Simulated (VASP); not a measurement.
# Si2N (P-3m1) in VASP: notebook

Runs on Si2N. Level: PBE. Tasks: single point, relaxation of cell and atoms.

All numbers are computed with VASP 6.6.1; they aren't measurements. Logs are shortened: lines on timing, memory, paths and dates and some standing lists are left out, and cuts for length are marked.

## Step 1: The cell of the first run

It takes space group P-3m1 (No. 164, trigonal). The conventional cell has a = 2.923 Å, b = 2.923 Å, c = 10.787 Å, α = 90.00°, β = 90.00°, γ = 120.00°. Within 2.4 Å of Si (site symmetry 3m) lie 3 N at 1.77 Å and 1 Si at 2.36 Å. Si (site symmetry 3m) has 10 Si at 2.36 to 2.92 Å within 3.1 Å. N (site symmetry 3m) has 3 Si at 1.77 Å within 2.4 Å.

## Step 2: Single point, PBE

INCAR

```
ALGO     = Normal         # electronic algorithm
EDIFF    = 1E-6           # SCF threshold, eV
ENCUT    = 600            # plane-wave cutoff, eV
GGA      = PE             # functional
GGA_COMPAT= F            
ISIF     = 2              # what is computed and relaxed
ISMEAR   = 0              # smearing method
LASPH    = T              # aspherical terms in the spheres
LCHARG   = F              # write CHGCAR
LREAL    = F              # projectors in reciprocal space
LWAVE    = F              # write WAVECAR
NBANDS   = 22             # bands
NELM     = 120            # most SCF steps
PREC     = Accurate       # precision mode
SIGMA    = 0.1            # smearing width, eV
```

KPOINTS

```
k-points
0
Gamma
  6 6 2
```

POSCAR

```
Si2N
1.0
    2.9230235620      0.0000000000      0.0000000000
   -1.4615117810      2.5314126605      0.0000000000
    0.0000000000      0.0000000000     10.7871563043
Si N
4 2
Direct
    0.3333333333      0.6666666667      0.2994637338
    0.3333333333      0.6666666667      0.0810194408
    0.6666666667      0.3333333333      0.7005362662
    0.6666666667      0.3333333333      0.9189805592
    0.6666666667      0.3333333333      0.3488827873
    0.3333333333      0.6666666667      0.6511172127
```

Potentials or basis: VASP PAW PBE potentials, release 64 (Si, N).

Run with:

```bash
> cat potpaw_PBE.64/Si/POTCAR potpaw_PBE.64/N/POTCAR > POTCAR
> mpirun -np 1 vasp_std > vasp.out
```

OUTCAR:

```text
EDIFF = 1E-6
   ENCUT = 600
   GGA = PE
   ISIF = 2
   ISMEAR = 0
   LASPH = T
   LREAL = F
   NELM = 120
   PREC = Accurate

 ion  position               nearest neighbor table
   1  0.333  0.667  0.299-   5 1.77   5 1.77   5 1.77   2 2.36
   2  0.333  0.667  0.081-   1 2.36   4 2.43   4 2.43   4 2.43
   3  0.667  0.333  0.701-   6 1.77   6 1.77   6 1.77   4 2.36
   4  0.667  0.333  0.919-   3 2.36   2 2.43   2 2.43   2 2.43
   5  0.667  0.333  0.349-   1 1.77   1 1.77   1 1.77
   6  0.333  0.667  0.651-   3 1.77   3 1.77   3 1.77

  LATTYP: Found a hexagonal cell.
 ALAT       =     2.9230235620
 C/A-ratio  =     3.6904103150

  Lattice vectors:

 A1 = (   2.9230235620,   0.0000000000,   0.0000000000)
 A2 = (  -1.4615117810,   2.5314126605,   0.0000000000)
 A3 = (   0.0000000000,   0.0000000000,  10.7871563043)

Analysis of symmetry for initial positions (statically):
=====================================================================
 Subroutine PRICEL returns:
 Original cell was already a primitive cell.

 Routine SETGRP: Setting up the symmetry group for a
 hexagonal supercell.

 Subroutine GETGRP returns: Found 12 space group operations
 (whereof 12 operations were pure point group operations)
 out of a pool of 24 trial point group operations.

The static configuration has the point symmetry D_3d.

Analysis of symmetry for dynamics (positions and initial velocities):
=====================================================================
 Subroutine PRICEL returns:
 Original cell was already a primitive cell.

 Routine SETGRP: Setting up the symmetry group for a
 hexagonal supercell.

 Subroutine GETGRP returns: Found 12 space group operations
 (whereof 12 operations were pure point group operations)
 out of a pool of 24 trial point group operations.

The dynamic configuration has the point symmetry D_3d.

 Subroutine INISYM returns: Found 12 space group operations
 (whereof 12 operations are pure point group operations),
 and found     1 'primitive' translations

----------------------------------------------------------------------------------------

                                     Primitive cell

  volume of cell :      79.8183

  direct lattice vectors                    reciprocal lattice vectors
     2.923023562  0.000000000  0.000000000     0.342111508  0.197518171  0.000000000
    -1.461511781  2.531412661  0.000000000     0.000000000  0.395036343  0.000000000
     0.000000000  0.000000000 10.787156304     0.000000000  0.000000000  0.092702838

  length of vectors
     2.923023562  2.923023562 10.787156304     0.395036343  0.395036343  0.092702838

  position of ions in fractional coordinates (direct lattice)
     0.333333333  0.666666667  0.299463734
     0.333333333  0.666666667  0.081019441
     0.666666667  0.333333333  0.700536266
     0.666666667  0.333333333  0.918980559
     0.666666667  0.333333333  0.348882787
     0.333333333  0.666666667  0.651117213

  ion indices of the primitive-cell ions
   primitive index   ion index
                 1           1
                 2           2
                 3           3
                 4           4
                 5           5
                 6           6

----------------------------------------------------------------------------------------

 KPOINTS: k-points

Automatic generation of k-mesh.
 Grid dimensions read from file:
 generate k-points for:    6    6    2

 Generating k-lattice:

  Cartesian coordinates                     Fractional coordinates (reciprocal lattice)
     0.057018585  0.032919695  0.000000000     0.166666667  0.000000000  0.000000000
     0.000000000  0.065839390  0.000000000     0.000000000  0.166666667  0.000000000
     0.000000000  0.000000000  0.046351419     0.000000000  0.000000000  0.500000000

  Length of vectors
     0.065839390  0.065839390  0.046351419

  Shift w.r.t. Gamma in fractional coordinates (k-lattice)
     0.000000000  0.000000000  0.000000000

 Subroutine IBZKPT returns following result:
 ===========================================

 Found     14 irreducible k-points:

 Following reciprocal coordinates:
            Coordinates               Weight
  0.000000  0.000000  0.000000      1.000000
  0.166667  0.000000  0.000000      6.000000
  0.333333  0.000000  0.000000      6.000000
  0.500000  0.000000  0.000000      3.000000
  0.166667  0.166667  0.000000      6.000000
  0.333333  0.166667  0.000000     12.000000
  0.333333  0.333333  0.000000      2.000000
  0.000000  0.000000  0.500000      1.000000
  0.166667  0.000000  0.500000      6.000000
  0.333333  0.000000  0.500000      6.000000
  0.500000  0.000000  0.500000      3.000000
  0.166667  0.166667  0.500000      6.000000
  0.333333  0.166667  0.500000     12.000000
  0.333333  0.333333  0.500000      2.000000
   k-points           NKPTS =     14   k-points in BZ     NKDIM =     14   number of bands    NBANDS=     22
   number of dos      NEDOS =    301   number of ions     NIONS =      6
   total plane-waves  NPLWV =  51840
   dimension x,y,z NGX =    24 NGY =   24 NGZ =   90
   dimension x,y,z NGXF=    48 NGYF=   48 NGZF=  180
   ions per type =               4   2
   NGX,Y,Z   is equivalent  to a cutoff of  13.65, 13.65, 13.87 a.u.
   NGXF,Y,Z  is equivalent  to a cutoff of  27.30, 27.30, 27.74 a.u.
 SYSTEM =  unknown system
   PREC   = accura    normal or accurate (medium, high low for compatibility)
   ISTART =      0    job   : 0-new  1-cont  2-samecut
   ICHARG =      2    charge: 1-file 2-atom 10-const
   ISPIN  =      1    spin polarized calculation?
   LNONCOLLINEAR =      F non collinear calculations
   LSORBIT =      F    spin-orbit coupling
   LASPH  =      T    aspherical Exc in radial PAW
   ENCUT  =  600.0 eV  44.10 Ry    6.64 a.u.   5.84  5.84 21.54*2*pi/ulx,y,z
   NELM   =    120;   NELMIN=  2; NELMDL= -5     # of ELM steps
   EDIFF  = 0.1E-05   stopping-criterion for ELM
   LREAL  =      F    real-space projection
   EDIFFG = 0.1E-04   stopping-criterion for IOM
   NSW    =      0    number of steps for IOM
   IBRION =     -1    ionic relax: 0-MD 1-quasi-New 2-CG
   NFREE  =      0    steps in history (QN), initial steepest desc. (CG)
   ISIF   =      2    stress and relaxation
   ISYM   =      2    0-nonsym 1-usesym 2-fastsym
   POTIM  = 0.5000    time-step for ionic-motion
   TEBEG  =    0.0;   TEEND  =   0.0 temperature during run
   PSTRESS=    0.0 pullay stress
   NELECT =      26.0000    total number of electrons
   NUPDOWN=      -1.0000    fix difference up-down
   EMIN   =  10.00;   EMAX   =-10.00  energy-range for DOS
   EFERMI =   0.00;   METHOD = LEGACY
   ISMEAR =     0;   SIGMA  =   0.10  broadening in eV -4-tet -1-fermi 0-gaus
   EFERMI_NEDOS =   21; number of points for ismear=-14 and -15
   IALGO  =     38    algorithm
   IMIX   =      4    mixing-type and parameters
     AMIX     =   0.40;   BMIX     =  1.00
     AMIX_MAG =   1.60;   BMIX_MAG =  1.00
  volume/ion in A,a.u.               =      13.30        89.77
  Fermi-wavevector in a.u.,A,eV,Ry     =   1.126415  2.128616 17.263227  1.268811
  Thomas-Fermi vector in A             =   2.263097
   LORBIT       =      0    0 simple, 1 ext, 2 COOP (PROOUT), +10 PAW based schemes
   GGA     = PE    functional components
   LHFCALC =     F    Hartree Fock is set to
   AEXX    =    0.0000 exact exchange contribution
   IVDW    =     0    specifies the selected vdW correction
   LEPSILON=     F    determine dielectric tensor
   LRPA    =     F    only Hartree local field effects (RPA)
 non-spin polarized calculation
 Gauss-broadening in eV      SIGMA  =   0.10
  energy-cutoff  :      600.00
  volume of cell :       79.82
 maximum number of plane-waves:      2682
 NGX is ok and might be reduce to    24

 number of electron      26.0000001 magnetization

 Free energy of the ion-electron system (eV)
  ---------------------------------------------------
  ext. energy  EPLUGINS =         0.00000000
  ---------------------------------------------------
  free energy    TOTEN  =       -39.52937391 eV

  energy without entropy =      -39.52029565  energy(sigma->0) =      -39.52483478

 E-fermi :   8.2852     XC(G=0): -10.4374

 val. band max:        8.2401311508   @ k =   0.3333   0.0000   0.0000
 cond. band min:       8.3713180982   @ k =   0.3333   0.0000   0.5000
 fundamental gap:      0.1311869474
 Fermi energy:         8.2851683880

 k-point     1 :       0.0000    0.0000    0.0000
  band No.  band energies     occupation
      1     -11.1003      2.00000
      2     -11.0237      2.00000
      3      -5.4010      2.00000
      4      -1.9308      2.00000
      5      -0.0792      2.00000
      6       3.1362      2.00000
[... 14 lines left out ...]
     21      15.0053      0.00000
     22      15.8060      0.00000

 k-point     2 :       0.1667    0.0000    0.0000
  band No.  band energies     occupation
      1     -10.6781      2.00000
      2     -10.6054      2.00000
      3      -4.7956      2.00000
      4      -1.4370      2.00000
      5       0.3424      2.00000
      6       1.7615      2.00000
[... 14 lines left out ...]
     21      15.1538      0.00000
     22      15.6068      0.00000

 k-point     3 :       0.3333    0.0000    0.0000
  band No.  band energies     occupation
      1      -9.5948      2.00000
      2      -9.5375      2.00000
      3      -3.0506      2.00000
      4      -1.5116      2.00000
      5      -1.1993      2.00000
      6       0.6575      2.00000
[... 14 lines left out ...]
     21      14.3320      0.00000
     22      15.6020      0.00000
[... 226 lines left out ...]
 k-point    13 :       0.3333    0.1667    0.5000
  band No.  band energies     occupation
      1      -8.8648      2.00000
      2      -8.8302      2.00000
      3      -2.2658      2.00000
      4      -2.1466      2.00000
      5      -1.0244      2.00000
      6       0.8789      2.00000
[... 14 lines left out ...]
     21      14.3330      0.00000
     22      15.6633      0.00000

 k-point    14 :       0.3333    0.3333    0.5000
  band No.  band energies     occupation
      1      -8.4381      2.00000
      2      -8.4381      2.00000
      3      -1.8904      2.00000
      4      -1.8904      2.00000
      5      -0.7449      2.00000
      6      -0.6863      2.00000
[... 14 lines left out ...]
     21      15.1677      0.00000
     22      15.1677      0.00000

------------------------ aborting loop because EDIFF is reached ----------------------------------------

  FORCE on cell =-STRESS in cart. coord.  units (eV):
  Direction    XX          YY          ZZ          XY          YZ          ZX
  --------------------------------------------------------------------------------------
  -------------------------------------------------------------------------------------
  Total       -0.2927339     -0.2927339      0.1703223      0.0000000      0.0000000     -0.0000000
  in kB       -5.8759942     -5.8759942      3.4188493      0.0000000      0.0000000     -0.0000000
  external PRESSURE =      -2.7777131 kB  Pullay stress =       0.0000000 kB

 VOLUME and BASIS-vectors are now :
 -----------------------------------------------------------------------------
  energy-cutoff  :      600.00
  volume of cell :       79.82
      direct lattice vectors                 reciprocal lattice vectors
     2.923023562  0.000000000  0.000000000     0.342111508  0.197518171  0.000000000
    -1.461511781  2.531412661  0.000000000     0.000000000  0.395036343  0.000000000
     0.000000000  0.000000000 10.787156304     0.000000000  0.000000000  0.092702838

 POSITION                                       TOTAL-FORCE (eV/Angst)
 -----------------------------------------------------------------------------------
     -0.00000      1.68761      3.23036         0.000000      0.000000     -0.046964
     -0.00000      1.68761      0.87397        -0.000000     -0.000000      0.059427
      1.46151      0.84380      7.55679         0.000000     -0.000000      0.046964
      1.46151      0.84380      9.91319         0.000000      0.000000     -0.059427
      1.46151      0.84380      3.76345        -0.000000     -0.000000      0.028199
     -0.00000      1.68761      7.02370         0.000000      0.000000     -0.028199
 -----------------------------------------------------------------------------------
    total drift:                               -0.000000      0.000000      0.000000

  FREE ENERGIE OF THE ION-ELECTRON SYSTEM (eV)
  ---------------------------------------------------
  free  energy   TOTEN  =       -39.5293739059 eV

  energy  without entropy=      -39.5202956537  energy(sigma->0) =      -39.52483478
```

It took 25 s on 1 thread of Intel Xeon (Emerald Rapids), shared host; peak memory 0.21 GiB.

What came out:

* Free energy: -39.5294 eV
* Pressure: -0.3 GPa
* Largest force: 0.059 eV/Å
* Band gap on the k mesh: zero (bands 13 and 14 overlap by 4.02 eV)

Forces on the atoms (eV/Å):
```
Si   0.000  0.000 -0.047
Si   0.000  0.000  0.059
Si   0.000  0.000  0.047
Si   0.000  0.000 -0.059
N    0.000  0.000  0.028
N    0.000  0.000 -0.028
```

Stress tensor (GPa, compression positive):
```
-0.59  0.00  0.00
 0.00 -0.59  0.00
 0.00  0.00  0.34
```

Caveat: the k points lie up to 0.41 Å⁻¹ apart, too coarse for converged energies and pressures of a metal.

## Step 3: Single point, PBE

INCAR

```
PREC     = Accurate       # precision mode
ENCUT    = 600            # plane-wave cutoff, eV
EDIFF    = 1E-6           # SCF threshold, eV
ISMEAR   = 0              # smearing method
SIGMA    = 0.2            # smearing width, eV
LREAL    = False          # projectors in reciprocal space
LASPH    = True           # aspherical terms in the spheres
NELM     = 120            # most SCF steps
ALGO     = Normal         # electronic algorithm
ISIF     = 2              # what is computed and relaxed
LWAVE    = False          # write WAVECAR
LCHARG   = False          # write CHGCAR
GGA      = PE             # functional
NBANDS   = 14             # bands
GGA_COMPAT= False
```

KPOINTS

```
Automatic mesh
0
Gamma
  7 7 4
```

POSCAR

```
Si2N
1.0
    2.7592734106      0.0000000026      0.0000000000
   -1.3796367076      2.3896008682      0.0000000000
    0.0000000000      0.0000000000      5.1259516173
Si N
2 1
Direct
    0.3333333333      0.6666666667      0.7399495754
    0.6666666667      0.3333333333      0.2600504246
    0.0000000000      0.0000000000      0.0000000000
```

Potentials or basis: VASP PAW PBE potentials, release 64 (Si, N).

Run with:

```bash
> cat potpaw_PBE.64/Si/POTCAR potpaw_PBE.64/N/POTCAR > POTCAR
> mpirun -np 1 vasp_std > vasp.out
```

Wall time 11 s (1 thread of Intel Xeon 8481C, shared host); peak memory 0.16 GiB.

It converged, with:

| Quantity | Value |
| --- | --- |
| Free energy | -17.7862 eV |
| Pressure | -0.2 GPa |
| Largest force | 0.005 eV/Å |
| Band gap on the k mesh | zero (an odd number of electrons rules out a gap without spin polarisation) |

Forces on the atoms (eV/Å):
```
Si   0.000  0.000 -0.005
Si   0.000  0.000  0.005
N    0.000  0.000  0.000
```

Levels at points of the mesh, in eV from the Fermi level:
| k point | band 3 | band 4 | band 5 | band 6 | band 7 | band 8 | band 9 | band 10 |
| --- | --- | --- | --- | --- | --- | --- | --- | --- |
| (0.00, 0.00, 0.00) | -10.44 | -2.42 | -2.42 | 0.22 | 2.42 | 7.59 | 7.59 | 7.64 |
| (0.00, 0.00, 0.50) | -5.70 | -5.30 | -2.41 | -2.41 | 4.67 | 6.80 | 8.16 | 8.16 |

Caveat: the k points lie up to 0.38 Å⁻¹ apart, too coarse for converged energies and pressures of a metal; an odd number of electrons without spin polarisation forces a metal; a magnetic or distorted state may lie lower.

## Step 4: Relaxation of cell and atoms, PBE

INCAR

```
SYSTEM = Si2N
PREC     = Accurate       ! precision mode
ENCUT    = 600            ! plane-wave cutoff, eV
EDIFF    = 1E-7           ! SCF threshold, eV
ISMEAR   = 0              ! smearing method
SIGMA    = 0.2            ! smearing width, eV
LREAL    = .FALSE.        ! projectors in reciprocal space
LASPH    = .TRUE.         ! aspherical terms in the spheres
NELM     = 120            ! most SCF steps
ALGO     = Normal         ! electronic algorithm
ISIF     = 3              ! what is computed and relaxed
LWAVE    = .FALSE.        ! write WAVECAR
LCHARG   = .FALSE.        ! write CHGCAR
GGA      = PE             ! functional
IBRION   = 2              ! ionic algorithm
NSW      = 36             ! ionic steps
EDIFFG   = -0.08          ! ionic threshold
GGA_COMPAT= .FALSE.      
NELMIN   = 4
```

KPOINTS

```
regular mesh
0
G
  7 7 4
  0 0 0
```

POSCAR

```
Si2N
1.0
    3.0327045900      0.0000000000      0.0000000000
   -1.5163523000      2.6263992200      0.0000000000
    0.0000000000      0.0000000000      4.9506891100
Si N
2 1
Direct
    0.3333333300      0.6666666700      0.7300537800
    0.6666666700      0.3333333300      0.2699462200
    0.0000000000      0.0000000000      0.0000000000
```

Run with:

```bash
> cat potpaw_PBE.64/Si/POTCAR potpaw_PBE.64/N/POTCAR > POTCAR
> mpirun -np 1 vasp_std > vasp.out
```

It took 54 s on 1 thread of Intel Xeon 8481C, shared host; peak memory 0.16 GiB.

Results (log left out):

```
Free energy                           : -17.7910 eV
Relaxed volume                        : 11.22 Å³/atom
Relaxed cell                          : a = 2.767 Å, b = 2.767 Å, c = 5.078 Å, α = 90.00°, β = 90.00°, γ = 120.00°
Space group after relaxing (to 0.1 Å) : P-3m1 (No. 164)
Energy gained by relaxing             : 142.8 meV/atom
Ionic steps                           : 8
Pressure after relaxing               : -0.6 GPa
Largest force after relaxing          : 0.071 eV/Å
Band gap on the k mesh                : zero (an odd number of electrons rules out a gap without spin polarisation)
```

Forces on the atoms (eV/Å):
```
Si   0.000  0.000  0.071
Si   0.000  0.000 -0.071
N    0.000  0.000  0.000
```

Stress tensor (GPa, compression positive):
```
-0.60  0.00  0.00
 0.00 -0.60  0.00
 0.00  0.00 -0.49
```

Step by step:
```tsv
step	energy change (eV)	largest force (eV/Å)	pressure (GPa)	volume (Å³)
1	0.0000	0.2822	-12.66	39.43
2	-0.3375	0.5066	1.23	33.77
3	-0.3440	0.6461	3.30	33.10
4	-0.3256	1.2117	1.22	31.94
5	-0.4132	0.2760	1.44	32.55
6	-0.4227	0.1843	0.65	32.96
7	-0.4281	0.0839	-0.35	33.54
8	-0.4283	0.0713	-0.56	33.66
```

Final structure:
```
Si N
1.0
     2.76655    0.00000    0.00000
    -1.38327    2.39590    0.00000
     0.00000    0.00000    5.07764
Si N
2 1
Direct
  0.33333 0.66667 0.73681
  0.66667 0.33333 0.26319
  0.00000 0.00000 0.00000
```

Levels at points of the mesh, in eV from the Fermi level:
```tsv
k point	band 3	band 4	band 5	band 6	band 7	band 8	band 9	band 10
(0.00, 0.00, 0.00)	-10.54	-2.38	-2.38	0.46	2.47	7.50	7.50	7.83
(0.00, 0.00, 0.50)	-5.66	-5.10	-2.36	-2.36	4.72	6.89	8.15	8.15
```

Caveat: an odd number of electrons without spin polarisation forces a metal; a magnetic or distorted state may lie lower; the relaxation stopped at a loose force limit of 0.08 eV/Å, so its end isn't a converged minimum.

## Step 5: Overview

| task | cell | k mesh | smearing | gap on the mesh (eV) | pressure (GPa) | largest force (eV/Å) |
| --- | --- | --- | --- | --- | --- | --- |
| single point | a = 2.923, b = 2.923, c = 10.787 Å, angles 90.0, 90.0, 120.0°, 6 atoms, atomic positions A | 6 × 6 × 2 | gaussian 0.1 eV | none | -0.3 | 0.06 |
| single point | a = 2.759, b = 2.759, c = 5.126 Å, angles 90.0, 90.0, 120.0°, 3 atoms, atomic positions B | 7 × 7 × 4 | gaussian 0.2 eV | none | -0.2 | - |
| relaxation of cell and atoms | relaxed from a = 3.033, b = 3.033, c = 4.951 Å, angles 90.0, 90.0, 120.0°, 3 atoms, atomic positions C | 7 × 7 × 4 | gaussian 0.2 eV | none | -0.6 | 0.07 |

Alike in all rows: level PBE; potentials or basis VASP PAW PBE potentials, release 64 (Si, N); no spin polarisation; cutoff (eV) 600.

Caveats: some runs use coarse meshes; an odd number of electrons without spin polarisation forces a metal (at least some runs); a magnetic or distorted state may lie lower (at least some runs); the relaxation stopped at a loose force limit of 0.08 eV/Å, so its end isn't a converged minimum (at least some runs).

Absolute energies hang on the potentials; compare differences alone.

The gap in the log of VASP goes by the Fermi energy; the results here count the filled bands.